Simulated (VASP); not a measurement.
# AlN (P6_3mc) in VASP: a series of runs

The runs below take AlN through single point, with PBE.

Program: VASP 6.6.1. These are calculated values, not measurements. Logs are shortened: lines on timing, memory, paths and dates and some standing lists are left out, and cuts for length are marked.

## (1) The cell of the first run

It takes space group P6_3mc (No. 186, hexagonal). The conventional cell has a = 3.130 Å, b = 3.130 Å, c = 5.017 Å, α = 90.00°, β = 90.00°, γ = 120.00°. Within 2.5 Å of Al (site symmetry 3m) lie 4 N at 1.90 to 1.91 Å. N (site symmetry 3m) has 4 Al at 1.90 to 1.91 Å within 2.5 Å.

## (2) Single point, PBE

File INCAR:

```
ALGO = Normal ; EDIFF = 1E-6
ENCUT = 600 ; GGA = PE
GGA_COMPAT = False ; ISIF = 2
ISMEAR = 0 ; ISYM = 0
LASPH = True ; LCHARG = False
LREAL = False ; LWAVE = False
NBANDS = 46 ; NELM = 120
PREC = Accurate ; SIGMA = 0.01
```

File KPOINTS:

```
Automatic mesh
0
Gamma
  1 1 2
  0.25 0.25 0.25
```

File POSCAR:

```
AlN
1.0
    6.2595139313      0.0000000608      0.0000000000
   -3.1297570200      5.4208980485      0.0000000000
    0.0000000000      0.0000000000      5.0174032550
Al N
8 8
Direct
    0.3333333333      0.1666666667      0.4992353700
    0.1666666667      0.3333333333      0.9992353700
    0.3333333333      0.6666666667      0.4992353700
    0.1666666667      0.8333333333      0.9992353700
    0.8333333333      0.1666666667      0.4992353700
    0.6666666667      0.3333333333      0.9992353700
    0.8333333333      0.6666666667      0.4992353700
    0.6666666667      0.8333333333      0.9992353700
    0.3333333333      0.1666666667      0.8807646300
    0.1666666667      0.3333333333      0.3807646300
    0.3333333333      0.6666666667      0.8807646300
    0.1666666667      0.8333333333      0.3807646300
    0.8333333333      0.1666666667      0.8807646300
    0.6666666667      0.3333333333      0.3807646300
    0.8333333333      0.6666666667      0.8807646300
    0.6666666667      0.8333333333      0.3807646300
```

Potentials or basis: VASP PAW PBE potentials, release 64 (Al, N).

On the command line:

```sh
$ cat potpaw_PBE.64/Al/POTCAR potpaw_PBE.64/N/POTCAR > POTCAR
$ mpirun -np 1 vasp_std > vasp.out
```

OUTCAR:

```text
EDIFF = 1E-6
   ENCUT = 600
   GGA = PE
   ISIF = 2
   ISMEAR = 0
   ISYM = 0
   LASPH = True
   LREAL = False
   NELM = 120
   PREC = Accurate

 ion  position               nearest neighbor table
   1  0.333  0.167  0.499-  10 1.90  14 1.90  12 1.90   9 1.91   2 3.09   2 3.09   6 3.09   6 3.09
                             4 3.09   4 3.09   7 3.13   7 3.13   5 3.13   5 3.13   3 3.13   3 3.13
   2  0.167  0.333  0.999-   9 1.90  13 1.90  11 1.90  10 1.91   1 3.09   1 3.09   5 3.09   5 3.09
                             3 3.09   3 3.09   8 3.13   8 3.13   6 3.13   6 3.13   4 3.13   4 3.13
   3  0.333  0.667  0.499-  12 1.90  16 1.90  10 1.90  11 1.91   4 3.09   4 3.09   8 3.09   8 3.09
                             2 3.09   2 3.09   5 3.13   5 3.13   7 3.13   7 3.13   1 3.13   1 3.13
   4  0.167  0.833  0.999-  11 1.90  15 1.90   9 1.90  12 1.91   3 3.09   3 3.09   7 3.09   7 3.09
                             1 3.09   1 3.09   6 3.13   6 3.13   8 3.13   8 3.13   2 3.13   2 3.13
   5  0.833  0.167  0.499-  14 1.90  10 1.90  16 1.90  13 1.91   6 3.09   6 3.09   2 3.09   2 3.09
                             8 3.09   8 3.09   3 3.13   3 3.13   1 3.13   1 3.13   7 3.13   7 3.13
   6  0.667  0.333  0.999-  13 1.90   9 1.90  15 1.90  14 1.91   5 3.09   5 3.09   1 3.09   1 3.09
                             7 3.09   7 3.09   4 3.13   4 3.13   2 3.13   2 3.13   8 3.13   8 3.13
   7  0.833  0.667  0.499-  16 1.90  12 1.90  14 1.90  15 1.91   8 3.09   8 3.09   4 3.09   4 3.09
                             6 3.09   6 3.09   1 3.13   1 3.13   3 3.13   3 3.13   5 3.13   5 3.13
   8  0.667  0.833  0.999-  15 1.90  11 1.90  13 1.90  16 1.91   7 3.09   7 3.09   3 3.09   3 3.09
                             5 3.09   5 3.09   2 3.13   2 3.13   4 3.13   4 3.13   6 3.13   6 3.13
   9  0.333  0.167  0.881-   2 1.90   6 1.90   4 1.90   1 1.91
  10  0.167  0.333  0.381-   1 1.90   5 1.90   3 1.90   2 1.91
  11  0.333  0.667  0.881-   4 1.90   8 1.90   2 1.90   3 1.91
  12  0.167  0.833  0.381-   3 1.90   7 1.90   1 1.90   4 1.91
  13  0.833  0.167  0.881-   6 1.90   2 1.90   8 1.90   5 1.91
  14  0.667  0.333  0.381-   5 1.90   1 1.90   7 1.90   6 1.91
  15  0.833  0.667  0.881-   8 1.90   4 1.90   6 1.90   7 1.91
  16  0.667  0.833  0.381-   7 1.90   3 1.90   5 1.90   8 1.91

IMPORTANT INFORMATION: All symmetrisations will be switched off!
NOSYMM: (Re-)initialisation of all symmetry stuff for point group C_1.

----------------------------------------------------------------------------------------

                                     Primitive cell

  volume of cell :     170.2515

  direct lattice vectors                    reciprocal lattice vectors
     6.259513931  0.000000061  0.000000000     0.159756813  0.092235641  0.000000000
    -3.129757020  5.420898048  0.000000000    -0.000000002  0.184471279  0.000000000
     0.000000000  0.000000000  5.017403255     0.000000000  0.000000000  0.199306284

  length of vectors
     6.259513931  6.259513931  5.017403255     0.184471279  0.184471279  0.199306284

  position of ions in fractional coordinates (direct lattice)
     0.333333333  0.166666667  0.499235370
     0.166666667  0.333333333  0.999235370
     0.333333333  0.666666667  0.499235370
     0.166666667  0.833333333  0.999235370
     0.833333333  0.166666667  0.499235370
     0.666666667  0.333333333  0.999235370
[... 8 lines left out ...]
     0.833333333  0.666666667  0.880764630
     0.666666667  0.833333333  0.380764630

  ion indices of the primitive-cell ions
   primitive index   ion index
                 1           1
                 2           2
                 3           3
                 4           4
                 5           5
                 6           6
[... 8 lines left out ...]
                15          15
                16          16

----------------------------------------------------------------------------------------

 KPOINTS: Automatic mesh

Automatic generation of k-mesh.
 Grid dimensions read from file:
 generate k-points for:    1    1    2

 Generating k-lattice:

  Cartesian coordinates                     Fractional coordinates (reciprocal lattice)
     0.159756813  0.092235641  0.000000000     1.000000000 -0.000000000  0.000000000
    -0.000000002  0.184471279  0.000000000     0.000000000  1.000000000  0.000000000
     0.000000000  0.000000000  0.099653142     0.000000000  0.000000000  0.500000000

  Length of vectors
     0.184471279  0.184471279  0.099653142

  Shift w.r.t. Gamma in fractional coordinates (k-lattice)
     0.250000000  0.250000000  0.250000000

 Subroutine IBZKPT returns following result:
 ===========================================

 Found     12 irreducible k-points:

 Following reciprocal coordinates:
            Coordinates               Weight
  0.250000  0.250000  0.125000      2.000000
 -0.250000  0.500000  0.125000      2.000000
  0.500000  0.250000  0.125000      2.000000
 -0.250000 -0.250000  0.125000      2.000000
  0.250000  0.500000  0.125000      2.000000
  0.500000 -0.250000  0.125000      2.000000
  0.250000  0.250000 -0.375000      2.000000
 -0.250000  0.500000 -0.375000      2.000000
  0.500000  0.250000 -0.375000      2.000000
 -0.250000 -0.250000 -0.375000      2.000000
  0.250000  0.500000 -0.375000      2.000000
  0.500000 -0.250000 -0.375000      2.000000
   k-points           NKPTS =     12   k-points in BZ     NKDIM =     12   number of bands    NBANDS=     46
   number of dos      NEDOS =    301   number of ions     NIONS =     16
   total plane-waves  NPLWV = 100000
   dimension x,y,z NGX =    50 NGY =   50 NGZ =   40
   dimension x,y,z NGXF=   100 NGYF=  100 NGZF=   80
   ions per type =               8   8
   NGX,Y,Z   is equivalent  to a cutoff of  13.28, 13.28, 13.25 a.u.
   NGXF,Y,Z  is equivalent  to a cutoff of  26.56, 26.56, 26.51 a.u.
 SYSTEM =  unknown system
   PREC   = accura    normal or accurate (medium, high low for compatibility)
   ISTART =      0    job   : 0-new  1-cont  2-samecut
   ICHARG =      2    charge: 1-file 2-atom 10-const
   ISPIN  =      1    spin polarized calculation?
   LNONCOLLINEAR =      F non collinear calculations
   LSORBIT =      F    spin-orbit coupling
   LASPH  =      T    aspherical Exc in radial PAW
   ENCUT  =  600.0 eV  44.10 Ry    6.64 a.u.  12.50 12.50 10.02*2*pi/ulx,y,z
   NELM   =    120;   NELMIN=  2; NELMDL= -5     # of ELM steps
   EDIFF  = 0.1E-05   stopping-criterion for ELM
   LREAL  =      F    real-space projection
   EDIFFG = 0.1E-04   stopping-criterion for IOM
   NSW    =      0    number of steps for IOM
   IBRION =     -1    ionic relax: 0-MD 1-quasi-New 2-CG
   NFREE  =      0    steps in history (QN), initial steepest desc. (CG)
   ISIF   =      2    stress and relaxation
   ISYM   =      0    0-nonsym 1-usesym 2-fastsym
   POTIM  = 0.5000    time-step for ionic-motion
   TEBEG  =    0.0;   TEEND  =   0.0 temperature during run
   PSTRESS=    0.0 pullay stress
   NELECT =      64.0000    total number of electrons
   NUPDOWN=      -1.0000    fix difference up-down
   EMIN   =  10.00;   EMAX   =-10.00  energy-range for DOS
   EFERMI =   0.00;   METHOD = LEGACY
   ISMEAR =     0;   SIGMA  =   0.01  broadening in eV -4-tet -1-fermi 0-gaus
   EFERMI_NEDOS =   21; number of points for ismear=-14 and -15
   IALGO  =     38    algorithm
   IMIX   =      4    mixing-type and parameters
     AMIX     =   0.40;   BMIX     =  1.00
     AMIX_MAG =   1.60;   BMIX_MAG =  1.00
  volume/ion in A,a.u.               =      10.64        71.81
  Fermi-wavevector in a.u.,A,eV,Ry     =   1.181511  2.232733 18.993310  1.395969
  Thomas-Fermi vector in A             =   2.317783
   LORBIT       =      0    0 simple, 1 ext, 2 COOP (PROOUT), +10 PAW based schemes
   GGA     = PE    functional components
   LHFCALC =     F    Hartree Fock is set to
   AEXX    =    0.0000 exact exchange contribution
   IVDW    =     0    specifies the selected vdW correction
   LEPSILON=     F    determine dielectric tensor
   LRPA    =     F    only Hartree local field effects (RPA)
 non-spin polarized calculation
 Gauss-broadening in eV      SIGMA  =   0.01
  energy-cutoff  :      600.00
  volume of cell :      170.25
 maximum number of plane-waves:      5678
   NGX = 25   NGY = 25   NGZ = 21

 number of electron      63.9999991 magnetization

 Free energy of the ion-electron system (eV)
  ---------------------------------------------------
  ext. energy  EPLUGINS =         0.00000000
  ---------------------------------------------------
  free energy    TOTEN  =      -120.67592475 eV

  energy without entropy =     -120.67592475  energy(sigma->0) =     -120.67592475

 E-fermi :   5.6552     XC(G=0): -10.8436

 val. band max:        5.5736957147   @ k =  -0.2500   0.5000   0.1250
 cond. band min:      11.3315011769   @ k =  -0.2500  -0.2500   0.1250
 fundamental gap:      5.7578054622
 Fermi energy:         5.6551815769

 k-point     1 :       0.2500    0.2500    0.1250
  band No.  band energies     occupation
      1      -8.5421      2.00000
      2      -7.9115      2.00000
      3      -7.9114      2.00000
      4      -6.9066      2.00000
      5      -6.8874      2.00000
      6      -6.6340      2.00000
[... 36 lines left out ...]
     43      14.4581      0.00000
     44      14.8735      0.00000

 k-point     2 :      -0.2500    0.5000    0.1250
  band No.  band energies     occupation
      1      -8.5421      2.00000
      2      -7.9115      2.00000
      3      -7.9114      2.00000
      4      -6.9066      2.00000
      5      -6.8874      2.00000
      6      -6.6340      2.00000
[... 36 lines left out ...]
     43      14.4581      0.00000
     44      14.8735      0.00000

 k-point     3 :       0.5000    0.2500    0.1250
  band No.  band energies     occupation
      1      -8.5421      2.00000
      2      -7.9115      2.00000
      3      -7.9114      2.00000
      4      -6.9066      2.00000
      5      -6.8874      2.00000
      6      -6.6340      2.00000
[... 412 lines left out ...]
     43      14.7885      0.00000
     44      14.8884      0.00000

 k-point    12 :       0.5000   -0.2500   -0.3750
  band No.  band energies     occupation
      1      -8.1375      2.00000
      2      -7.5761      2.00000
      3      -7.5760      2.00000
      4      -7.4678      2.00000
      5      -7.0508      2.00000
      6      -7.0507      2.00000
[... 36 lines left out ...]
     43      14.7885      0.00000
     44      14.8884      0.00000
 [bands above 44 left out]

------------------------ aborting loop because EDIFF is reached ----------------------------------------

  FORCE on cell =-STRESS in cart. coord.  units (eV):
  Direction    XX          YY          ZZ          XY          YZ          ZX
  --------------------------------------------------------------------------------------
  -------------------------------------------------------------------------------------
  Total       -2.1160600     -2.1160613      1.7399772     -0.0000001     -0.0000059      0.0000053
  in kB      -19.9135050    -19.9135170     16.3743202     -0.0000013     -0.0000551      0.0000502
  external PRESSURE =      -7.8175673 kB  Pullay stress =       0.0000000 kB

 VOLUME and BASIS-vectors are now :
 -----------------------------------------------------------------------------
  energy-cutoff  :      600.00
  volume of cell :      170.25
      direct lattice vectors                 reciprocal lattice vectors
     6.259513931  0.000000061  0.000000000     0.159756813  0.092235641  0.000000000
    -3.129757020  5.420898048  0.000000000    -0.000000002  0.184471279  0.000000000
     0.000000000  0.000000000  5.017403255     0.000000000  0.000000000  0.199306284

 POSITION                                       TOTAL-FORCE (eV/Angst)
 -----------------------------------------------------------------------------------
      1.56488      0.90348      2.50487         0.000002     -0.000013      0.105530
     -0.00000      1.80697      5.01357        -0.000004     -0.000004      0.105540
     -0.00000      3.61393      2.50487         0.000025      0.000020      0.105527
     -1.56488      4.51742      5.01357        -0.000026     -0.000015      0.105554
      4.69464      0.90348      2.50487         0.000002     -0.000038      0.105539
      3.12976      1.80697      5.01357         0.000009      0.000024      0.105535
[... 8 lines left out ...]
      3.12976      3.61393      4.41915         0.000006      0.000017     -0.105541
      1.56488      4.51742      1.91045         0.000019      0.000008     -0.105553
 -----------------------------------------------------------------------------------
    total drift:                               -0.000028      0.000011      0.002772

  FREE ENERGIE OF THE ION-ELECTRON SYSTEM (eV)
  ---------------------------------------------------
  free  energy   TOTEN  =      -120.6759247455 eV

  energy  without entropy=     -120.6759247455  energy(sigma->0) =     -120.67592475
```

Run time: 2.5 min. Hardware: 1 thread of Intel Xeon (Emerald Rapids), shared host; peak memory 0.33 GiB.

What came out:

```
Free energy            : -120.6759 eV
Pressure               : -0.8 GPa
Largest force          : 0.106 eV/Å
Band gap on the k mesh : 5.76 eV
```

Forces on the atoms (eV/Å):
```
Al   0.000  0.000  0.106
Al   0.000  0.000  0.106
Al   0.000  0.000  0.106
Al   0.000  0.000  0.106
Al   0.000  0.000  0.106
Al   0.000  0.000  0.106
Al   0.000  0.000  0.106
Al   0.000  0.000  0.106
N    0.000  0.000 -0.106
N    0.000  0.000 -0.106
N    0.000  0.000 -0.106
N    0.000  0.000 -0.106
N    0.000  0.000 -0.106
N    0.000  0.000 -0.106
N    0.000  0.000 -0.106
N    0.000  0.000 -0.106
```

Levels at points of the mesh, in eV from the valence-band top:
```tsv
k point	band 28	band 29	band 30	band 31	band 32	band 33	band 34	band 35	band 36	band 37
(0.25, 0.25, 0.12)	-0.69	-0.37	-0.37	-0.27	0.00	5.76	6.32	6.81	6.81	7.42
```

Caveat: the k points lie up to 0.58 Å⁻¹ apart; a shifted mesh leaves out Γ, where band edges can lie. A k mesh can miss the band edges.

## (3) Single point, PBE

File INCAR:

```
ALGO = Normal ; EDIFF = 1E-6
ENCUT = 600 ; GGA = PE
GGA_COMPAT = False ; ISIF = 2
ISMEAR = -1 ; LASPH = True
LCHARG = False ; LREAL = False
LWAVE = False ; NBANDS = 16
NELM = 120 ; PREC = Accurate
SIGMA = 0.01
```

File KPOINTS:

```
k-points
0
Gamma
  8 8 4
```

File POSCAR:

```
AlN
1.0
    3.1297569663      0.0000000289      0.0000000000
   -1.5648785082      2.7104490260      0.0000000000
    0.0000000000      0.0000000000      5.0174032534
Al N
2 2
Direct
    0.6666666664      0.3333333335      0.4992353702
    0.3333333327      0.6666666664      0.9992353703
    0.6666666664      0.3333333335      0.8807646303
    0.3333333327      0.6666666664      0.3807646301
```

Potentials or basis: VASP PAW PBE potentials, release 64 (Al, N).

On the command line:

```sh
$ cat potpaw_PBE.64/Al/POTCAR potpaw_PBE.64/N/POTCAR > POTCAR
$ mpirun -np 1 vasp_std > vasp.out
```

Wall time 22 s (1 thread of Intel Xeon 8481C, shared host); peak memory 0.18 GiB.

Results (log left out):

* Free energy: -29.7835 eV
* Pressure: -0.3 GPa
* Band gap on the k mesh: 4.05 eV

Levels at points of the mesh, in eV from the valence-band top:
| k point | band 5 | band 6 | band 7 | band 8 | band 9 | band 10 | band 11 | band 12 |
| --- | --- | --- | --- | --- | --- | --- | --- | --- |
| (0.00, 0.00, 0.00) | -0.85 | -0.20 | -0.20 | 0.00 | 4.05 | 6.51 | 10.46 | 11.03 |
| (0.50, 0.00, 0.00) | -3.30 | -2.05 | -1.74 | -0.68 | 5.76 | 5.76 | 8.03 | 10.15 |
| (0.00, 0.00, 0.50) | -0.53 | -0.53 | -0.53 | -0.53 | 6.31 | 6.31 | 10.17 | 10.17 |
| (0.50, 0.00, 0.50) | -1.44 | -1.44 | -1.35 | -1.35 | 5.25 | 5.25 | 9.15 | 9.15 |
